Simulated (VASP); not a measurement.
# SiC (zincblende type) (F-43m) in VASP: notebook

Runs on SiC (zincblende type). Level: r2SCAN. Tasks: single point.

All numbers are computed with VASP 6.6.1; they aren't measurements. Logs are shortened: lines on timing, memory, paths and dates and some standing lists are left out, and cuts for length are marked.

## 1. The cell of the first run

Symmetry: F-43m, No. 216, cubic system. The conventional cell has a = 3.904 Å, b = 3.904 Å, c = 3.904 Å, α = 90.00°, β = 90.00°, γ = 90.00°. Within 2.2 Å of Si (site symmetry -43m) lie 4 C at 1.69 Å. C (site symmetry -43m) has 4 Si at 1.69 Å within 2.2 Å.

## 2. Single point, r2SCAN (7.44 Å³/atom)

POSCAR reads:

```
SiC
1.0
    0.0000000000      1.9522439348      1.9522439348
    1.9522439348      0.0000000000      1.9522439348
    1.9522439348      1.9522439348      0.0000000000
Si C
1 1
Direct
    0.0000000000      0.0000000000      0.0000000000
    0.2500000000      0.2500000000      0.2500000000
```

INCAR.step1 reads:

```
ALGO = Normal ; EDIFF = 1E-5
ENCUT = 660 ; GGA = PE
GGA_COMPAT = False ; ISMEAR = -1
LASPH = True ; LCHARG = False
LREAL = False ; LWAVE = True
NBANDS = 11 ; NELM = 120
PREC = Accurate ; SIGMA = 0.1
```

INCAR.step2 reads:

```
ALGO = Normal ; EDIFF = 1E-6
ENCUT = 660 ; GGA_COMPAT = False
ISIF = 2 ; ISMEAR = -1
ISTART = 1 ; LASPH = True
LCHARG = False ; LMIXTAU = True
LREAL = False ; LWAVE = False
METAGGA = R2SCAN ; NBANDS = 11
NELM = 120 ; PREC = Accurate
SIGMA = 0.1
```

KPOINTS reads:

```
k-points
0
Gamma
  15 15 15
```

Potentials or basis: VASP PAW PBE potentials, release 64 (Si, C).

On the command line:

```sh
$ cat potpaw_PBE.64/Si/POTCAR potpaw_PBE.64/C/POTCAR > POTCAR
$ cp INCAR.step1 INCAR
$ mpirun -np 1 vasp_std > vasp.out
$ cp INCAR.step2 INCAR
$ mpirun -np 1 vasp_std > vasp.out
```

OUTCAR:

```text
EDIFF = 1E-6
   ENCUT = 660
   ISIF = 2
   ISMEAR = -1
   ISTART = 1
   LASPH = True
   LREAL = False
   METAGGA = R2SCAN
   NELM = 120
   PREC = Accurate

 ion  position               nearest neighbor table
   1  0.000  0.000  0.000-   2 1.69   2 1.69   2 1.69   2 1.69
   2  0.250  0.250  0.250-   1 1.69   1 1.69   1 1.69   1 1.69

  LATTYP: Found a face centered cubic cell.
 ALAT       =     3.9044878696

  Lattice vectors:

 A1 = (   0.0000000000,   1.9522439348,   1.9522439348)
 A2 = (   1.9522439348,   0.0000000000,   1.9522439348)
 A3 = (   1.9522439348,   1.9522439348,   0.0000000000)

Analysis of symmetry for initial positions (statically):
=====================================================================
 Subroutine PRICEL returns:
 Original cell was already a primitive cell.

 Routine SETGRP: Setting up the symmetry group for a
 face centered cubic supercell.

 Subroutine GETGRP returns: Found 24 space group operations
 (whereof 24 operations were pure point group operations)
 out of a pool of 48 trial point group operations.

The static configuration has the point symmetry T_d .

Analysis of symmetry for dynamics (positions and initial velocities):
=====================================================================
 Subroutine PRICEL returns:
 Original cell was already a primitive cell.

 Routine SETGRP: Setting up the symmetry group for a
 face centered cubic supercell.

 Subroutine GETGRP returns: Found 24 space group operations
 (whereof 24 operations were pure point group operations)
 out of a pool of 48 trial point group operations.

The dynamic configuration has the point symmetry T_d .

 Subroutine INISYM returns: Found 24 space group operations
 (whereof 24 operations are pure point group operations),
 and found     1 'primitive' translations

----------------------------------------------------------------------------------------

                                     Primitive cell

  volume of cell :      14.8810

  direct lattice vectors                    reciprocal lattice vectors
     0.000000000  1.952243935  1.952243935    -0.256115535  0.256115535  0.256115535
     1.952243935  0.000000000  1.952243935     0.256115535 -0.256115535  0.256115535
     1.952243935  1.952243935  0.000000000     0.256115535  0.256115535 -0.256115535

  length of vectors
     2.760889850  2.760889850  2.760889850     0.443605119  0.443605119  0.443605119

  position of ions in fractional coordinates (direct lattice)
     0.000000000  0.000000000  0.000000000
     0.250000000  0.250000000  0.250000000

  ion indices of the primitive-cell ions
   primitive index   ion index
                 1           1
                 2           2

----------------------------------------------------------------------------------------

 KPOINTS: k-points

Automatic generation of k-mesh.
 Grid dimensions read from file:
 generate k-points for:   15   15   15

 Generating k-lattice:

  Cartesian coordinates                     Fractional coordinates (reciprocal lattice)
    -0.017074369  0.017074369  0.017074369     0.066666667  0.000000000  0.000000000
     0.017074369 -0.017074369  0.017074369     0.000000000  0.066666667  0.000000000
     0.017074369  0.017074369 -0.017074369     0.000000000  0.000000000  0.066666667

  Length of vectors
     0.029573675  0.029573675  0.029573675

  Shift w.r.t. Gamma in fractional coordinates (k-lattice)
     0.000000000  0.000000000  0.000000000

 Subroutine IBZKPT returns following result:
 ===========================================

 Found    120 irreducible k-points:

 Following reciprocal coordinates:
            Coordinates               Weight
  0.000000  0.000000  0.000000      1.000000
  0.066667  0.000000  0.000000      8.000000
  0.133333  0.000000  0.000000      8.000000
  0.200000  0.000000  0.000000      8.000000
  0.266667  0.000000  0.000000      8.000000
  0.333333  0.000000  0.000000      8.000000
[... 16 lines left out ...]
  0.133333  0.133333  0.000000      6.000000
  0.200000  0.133333  0.000000     24.000000
 [... further k-points ...]
   k-points           NKPTS =    120   k-points in BZ     NKDIM =    120   number of bands    NBANDS=     11
   number of dos      NEDOS =    301   number of ions     NIONS =      2
   total plane-waves  NPLWV =  13824
   dimension x,y,z NGX =    24 NGY =   24 NGZ =   24
   dimension x,y,z NGXF=    48 NGYF=   48 NGZF=   48
   ions per type =               1   1
   NGX,Y,Z   is equivalent  to a cutoff of  14.45, 14.45, 14.45 a.u.
   NGXF,Y,Z  is equivalent  to a cutoff of  28.90, 28.90, 28.90 a.u.
 SYSTEM =  unknown system
   PREC   = accura    normal or accurate (medium, high low for compatibility)
   ISTART =      1    job   : 0-new  1-cont  2-samecut
   ICHARG =      0    charge: 1-file 2-atom 10-const
   ISPIN  =      1    spin polarized calculation?
   LNONCOLLINEAR =      F non collinear calculations
   LSORBIT =      F    spin-orbit coupling
   LASPH  =      T    aspherical Exc in radial PAW
   ENCUT  =  660.0 eV  48.51 Ry    6.96 a.u.   5.78  5.78  5.78*2*pi/ulx,y,z
   NELM   =    120;   NELMIN=  2; NELMDL=  0     # of ELM steps
   EDIFF  = 0.1E-05   stopping-criterion for ELM
   LREAL  =      F    real-space projection
   EDIFFG = 0.1E-04   stopping-criterion for IOM
   NSW    =      0    number of steps for IOM
   IBRION =     -1    ionic relax: 0-MD 1-quasi-New 2-CG
   NFREE  =      0    steps in history (QN), initial steepest desc. (CG)
   ISIF   =      2    stress and relaxation
   ISYM   =      2    0-nonsym 1-usesym 2-fastsym
   POTIM  = 0.5000    time-step for ionic-motion
   TEBEG  =    0.0;   TEEND  =   0.0 temperature during run
   PSTRESS=    0.0 pullay stress
   NELECT =       8.0000    total number of electrons
   NUPDOWN=      -1.0000    fix difference up-down
   EMIN   =  10.00;   EMAX   =-10.00  energy-range for DOS
   EFERMI =   0.00;   METHOD = LEGACY
   ISMEAR =    -1;   SIGMA  =   0.10  broadening in eV -4-tet -1-fermi 0-gaus
   EFERMI_NEDOS =   21; number of points for ismear=-14 and -15
   IALGO  =     38    algorithm
   IMIX   =      4    mixing-type and parameters
     AMIX     =   0.40;   BMIX     =  1.00
     AMIX_MAG =   1.60;   BMIX_MAG =  1.00
  volume/ion in A,a.u.               =       7.44        50.21
  Fermi-wavevector in a.u.,A,eV,Ry     =   1.331151  2.515511 24.109030  1.771964
  Thomas-Fermi vector in A             =   2.460184
   LORBIT       =      0    0 simple, 1 ext, 2 COOP (PROOUT), +10 PAW based schemes
   METAGGA = R2SCAN    functional components
   LHFCALC =     F    Hartree Fock is set to
   AEXX    =    0.0000 exact exchange contribution
   IVDW    =     0    specifies the selected vdW correction
   LEPSILON=     F    determine dielectric tensor
   LRPA    =     F    only Hartree local field effects (RPA)
 non-spin polarized calculation
  energy-cutoff  :      660.00
  volume of cell :       14.88
 maximum number of plane-waves:       589
   NGX = 11   NGY = 11   NGZ = 11

 number of electron       8.0000000 magnetization

 Free energy of the ion-electron system (eV)
  ---------------------------------------------------
  ext. energy  EPLUGINS =         0.00000000
  ---------------------------------------------------
  free energy    TOTEN  =       -17.41956112 eV

  energy without entropy =      -17.41955121  energy(sigma->0) =      -17.41955616

 E-fermi :  12.9567     XC(G=0): -13.4815

 val. band max:       12.1011127720   @ k =  -0.0667   0.0667   0.0000
 cond. band min:      13.6175602494   @ k =   0.4667   0.4667   0.0000
 fundamental gap:      1.5164474774
 Fermi energy:        12.9567016808

 k-point     1 :       0.0000    0.0000    0.0000
  band No.  band energies     occupation
      1      -6.9329      2.00000
      2      12.0974      1.99963
      3      12.0974      1.99963
      4      12.0974      1.99963
      5      22.8565      0.00000
      6      22.8565      0.00000
      7      22.8565      0.00000
      8      23.2519      0.00000
      9      29.5926      0.00000
     10      29.5926      0.00000
     11      33.6542      0.00000

 k-point     2 :       0.0667    0.0000    0.0000
  band No.  band energies     occupation
      1      -6.8173      2.00000
      2      11.5743      2.00000
      3      12.0328      1.99981
      4      12.0328      1.99981
      5      22.7006      0.00000
      6      23.0098      0.00000
      7      23.0098      0.00000
      8      23.6789      0.00000
      9      28.8930      0.00000
     10      28.8930      0.00000
     11      33.1028      0.00000

 k-point     3 :       0.1333    0.0000    0.0000
  band No.  band energies     occupation
      1      -6.4720      2.00000
      2      10.2263      2.00000
      3      11.8607      1.99997
      4      11.8607      1.99997
      5      22.4507      0.00000
      6      23.3278      0.00000
      7      23.3278      0.00000
      8      24.5224      0.00000
      9      27.8956      0.00000
     10      27.8956      0.00000
     11      32.3579      0.00000

 k-point     4 :       0.2000    0.0000    0.0000
  band No.  band energies     occupation
      1      -5.9024      2.00000
      2       8.4404      2.00000
      3      11.6317      2.00000
      4      11.6317      2.00000
      5      22.1757      0.00000
      6      23.3642      0.00000
      7      23.3642      0.00000
      8      25.2932      0.00000
      9      27.6777      0.00000
     10      27.6777      0.00000
     11      32.0019      0.00000

 k-point     5 :       0.2667    0.0000    0.0000
  band No.  band energies     occupation
      1      -5.1200      2.00000
      2       6.4964      2.00000
      3      11.3977      2.00000
      4      11.3977      2.00000
      5      21.9276      0.00000
      6      22.8849      0.00000
      7      22.8849      0.00000
      8      25.6365      0.00000
      9      28.5681      0.00000
     10      28.5681      0.00000
     11      32.2740      0.00000
[... 211 lines left out ...]
 k-point    21 :      -0.1333    0.0667    0.0000
  band No.  band energies     occupation
      1      -6.2050      2.00000
      2       9.6272      2.00000
      3      11.1194      2.00000
      4      12.0216      1.99983
      5      22.4118      0.00000
      6      23.2710      0.00000
      7      23.6671      0.00000
      8      24.6880      0.00000
      9      26.5372      0.00000
     10      28.8226      0.00000
     11      33.0761      0.00000

 k-point    22 :      -0.0667    0.0667    0.0000
  band No.  band energies     occupation
      1      -6.6251      2.00000
      2      10.9935      2.00000
      3      11.5493      2.00000
      4      12.1011      1.99962
      5      22.5594      0.00000
      6      23.0622      0.00000
      7      23.3814      0.00000
      8      24.1652      0.00000
      9      27.5167      0.00000
     10      28.9060      0.00000
     11      33.6392      0.00000

 k-point    23 :       0.1333    0.1333    0.0000
  band No.  band energies     occupation
      1      -6.3186      2.00000
      2      10.8906      2.00000
      3      11.1596      2.00000
      4      11.1596      2.00000
      5      21.2415      0.00000
      6      23.4080      0.00000
      7      24.3884      0.00000
      8      24.3884      0.00000
      9      26.4525      0.00000
     10      30.2904      0.00000
     11      34.8246      0.00000

 k-point    24 :       0.2000    0.1333    0.0000
  band No.  band energies     occupation
      1      -5.9005      2.00000
      2       9.6218      2.00000
      3      10.7831      2.00000
      4      11.1191      2.00000
      5      20.6446      0.00000
      6      22.7723      0.00000
      7      24.7336      0.00000
      8      24.9555      0.00000
      9      27.1505      0.00000
     10      30.3256      0.00000
     11      34.4771      0.00000

 [... further k-points ...]
[... 5 lines left out ...]
  --------------------------------------------------------------------------------------
  -------------------------------------------------------------------------------------
  Total       12.7346391     12.7346391     12.7346391      0.0000000     -0.0000000      0.0000000
  in kB     1371.0869004   1371.0869004   1371.0869004      0.0000000     -0.0000000      0.0000000
  external PRESSURE =    1371.0869004 kB  Pullay stress =       0.0000000 kB

 VOLUME and BASIS-vectors are now :
 -----------------------------------------------------------------------------
  energy-cutoff  :      660.00
  volume of cell :       14.88
      direct lattice vectors                 reciprocal lattice vectors
     0.000000000  1.952243935  1.952243935    -0.256115535  0.256115535  0.256115535
     1.952243935  0.000000000  1.952243935     0.256115535 -0.256115535  0.256115535
     1.952243935  1.952243935  0.000000000     0.256115535  0.256115535 -0.256115535

 POSITION                                       TOTAL-FORCE (eV/Angst)
 -----------------------------------------------------------------------------------
      0.00000      0.00000      0.00000        -0.000000     -0.000000     -0.000000
      0.97612      0.97612      0.97612         0.000000      0.000000      0.000000
 -----------------------------------------------------------------------------------
    total drift:                               -0.000000     -0.000000     -0.000000

  FREE ENERGIE OF THE ION-ELECTRON SYSTEM (eV)
  ---------------------------------------------------
  free  energy   TOTEN  =       -17.4195611151 eV

  energy  without entropy=      -17.4195512142  energy(sigma->0) =      -17.41955616
```

Run time: 87 s. Hardware: 1 thread of Intel Xeon (Emerald Rapids), shared host; peak memory 0.15 GiB.

Results:

```yaml
Free_energy: -17.4196 eV
Pressure: 137.1 GPa
Band_gap_on_the_k_mesh: 1.52 eV (least direct gap 5.43 eV)
```

Levels at points of the mesh, in eV from the valence-band top:
| k point | band 1 | band 2 | band 3 | band 4 | band 5 | band 6 | band 7 | band 8 |
| --- | --- | --- | --- | --- | --- | --- | --- | --- |
| (0.00, 0.00, 0.00) | -19.03 | 0.00 | 0.00 | 0.00 | 10.76 | 10.76 | 10.76 | 11.15 |

Caveat: the cell stands under pressure; the PAW data sets were made with another functional, which shifts forces and pressure a little; an odd mesh through Γ misses points on the zone boundary, where band edges can lie.

## 3. Single point, r2SCAN (10.33 Å³/atom)

This run uses another cell than the first one, of 10.33 Å³/atom.

POSCAR reads:

```
SiC
1.0
    0.0000000000      2.1781606942      2.1781606942
    2.1781606942      0.0000000000      2.1781606942
    2.1781606942      2.1781606942      0.0000000000
Si C
1 1
Direct
    0.0000000000      0.0000000000      0.0000000000
    0.2500000000      0.2500000000      0.2500000000
```

INCAR.step1 reads:

```
  ALGO = Normal
  EDIFF = 1E-5
  ENCUT = 660
  GGA = PE
  GGA_COMPAT = F
  ISMEAR = -1
  LASPH = T
  LCHARG = F
  LREAL = F
  LWAVE = T
  NBANDS = 11
  NELM = 120
  PREC = Accurate
  SIGMA = 0.1
```

INCAR.step2 reads:

```
  ALGO = Normal
  EDIFF = 1E-6
  ENCUT = 660
  GGA_COMPAT = F
  ISIF = 2
  ISMEAR = -1
  ISTART = 1
  LASPH = T
  LCHARG = F
  LMIXTAU = T
  LREAL = F
  LWAVE = F
  METAGGA = R2SCAN
  NBANDS = 11
  NELM = 120
  PREC = Accurate
  SIGMA = 0.1
```

KPOINTS is that of step 2.

Potentials or basis: VASP PAW PBE potentials, release 64 (Si, C).

On the command line:

```sh
$ cat potpaw_PBE.64/Si/POTCAR potpaw_PBE.64/C/POTCAR > POTCAR
$ cp INCAR.step1 INCAR
$ mpirun -np 1 vasp_std > vasp.out
$ cp INCAR.step2 INCAR
$ mpirun -np 1 vasp_std > vasp.out
```

Run time: 1.8 min. Hardware: 1 thread of Intel Xeon 8481C, shared host; peak memory 0.18 GiB.

It converged, with:

```
Free energy            : -19.3316 eV
Pressure               : -0.4 GPa
Band gap on the k mesh : 1.78 eV (least direct gap 5.09 eV)
```

Levels at points of the mesh, in eV from the valence-band top:
```
           k point  band 1  band 2  band 3  band 4  band 5  band 6  band 7  band 8
(0.00, 0.00, 0.00)  -16.19    0.00    0.00    0.00    6.85    7.86    7.86    7.86
```

Caveat: the PAW data sets were made with another functional, which shifts forces and pressure a little; an odd mesh through Γ misses points on the zone boundary, where band edges can lie.

## 4. Single point, r2SCAN (9.09 Å³/atom)

This run uses another cell than the first one, of 9.09 Å³/atom.

POSCAR reads:

```
SiC
1.0
    0.0000000000      2.0872964804      2.0872964804
    2.0872964804      0.0000000000      2.0872964804
    2.0872964804      2.0872964804      0.0000000000
Si C
1 1
Direct
    0.0000000000      0.0000000000      0.0000000000
    0.2500000000      0.2500000000      0.2500000000
```

INCAR.step1 reads:

```
SYSTEM = SiC
ALGO     = Normal         ! electronic algorithm
EDIFF    = 1E-5           ! SCF threshold, eV
ENCUT    = 660            ! plane-wave cutoff, eV
GGA      = PE             ! functional
GGA_COMPAT= .FALSE.      
ISMEAR   = -1             ! smearing method
LASPH    = .TRUE.         ! aspherical terms in the spheres
LCHARG   = .FALSE.        ! write CHGCAR
LREAL    = .FALSE.        ! projectors in reciprocal space
LWAVE    = .TRUE.         ! write WAVECAR
NBANDS   = 11             ! bands
NELM     = 120            ! most SCF steps
PREC     = Accurate       ! precision mode
SIGMA    = 0.1            ! smearing width, eV
```

INCAR.step2 reads:

```
SYSTEM = SiC
ALGO     = Normal         ! electronic algorithm
EDIFF    = 1E-6           ! SCF threshold, eV
ENCUT    = 660            ! plane-wave cutoff, eV
GGA_COMPAT= .FALSE.      
ISIF     = 2              ! what is computed and relaxed
ISMEAR   = -1             ! smearing method
ISTART   = 1            
LASPH    = .TRUE.         ! aspherical terms in the spheres
LCHARG   = .FALSE.        ! write CHGCAR
LMIXTAU  = .TRUE.       
LREAL    = .FALSE.        ! projectors in reciprocal space
LWAVE    = .FALSE.        ! write WAVECAR
METAGGA  = R2SCAN         ! meta-GGA
NBANDS   = 11             ! bands
NELM     = 120            ! most SCF steps
PREC     = Accurate       ! precision mode
SIGMA    = 0.1            ! smearing width, eV
```

KPOINTS reads:

```
k-points
0
G
  15 15 15
  0 0 0
```

On the command line:

```sh
$ cat potpaw_PBE.64/Si/POTCAR potpaw_PBE.64/C/POTCAR > POTCAR
$ cp INCAR.step1 INCAR
$ mpirun -np 1 vasp_std > vasp.out
$ cp INCAR.step2 INCAR
$ mpirun -np 1 vasp_std > vasp.out
```

It took 91 s on 1 thread of Intel Xeon 8481C, shared host; peak memory 0.18 GiB.

Results (log left out):

* Free energy: -19.0762 eV
* Pressure: 36.5 GPa
* Band gap on the k mesh: 1.70 eV (least direct gap 5.25 eV)

Levels at points of the mesh, in eV from the valence-band top:
```
           k point  band 1  band 2  band 3  band 4  band 5  band 6  band 7  band 8
(0.00, 0.00, 0.00)  -17.24    0.00    0.00    0.00    8.48    8.88    8.88    8.88
```

Caveat: the cell stands under pressure; the PAW data sets were made with another functional, which shifts forces and pressure a little; an odd mesh through Γ misses points on the zone boundary, where band edges can lie.

## 5. The runs side by side

| cell | gap on the mesh (eV) | pressure (GPa) |
| --- | --- | --- |
| a = 2.761 Å, angles 60.0°, 2 atoms | 1.52 | 137.1 |
| a = 3.080 Å, angles 60.0°, 2 atoms | 1.78 | -0.4 |
| a = 2.952 Å, angles 60.0°, 2 atoms | 1.70 | 36.5 |

Alike in all rows: task single point; level r2SCAN; potentials or basis VASP PAW PBE potentials, release 64 (Si, C); no spin polarisation; k mesh 15 × 15 × 15; cutoff (eV) 660; smearing fermi-dirac 0.1 eV.

Caveats: the PAW data sets were made with another functional, which shifts forces and pressure a little; an odd mesh through Γ misses points on the zone boundary, where band edges can lie; the cell stands under pressure (at least some runs).

Absolute energies hang on the potentials; compare differences alone.
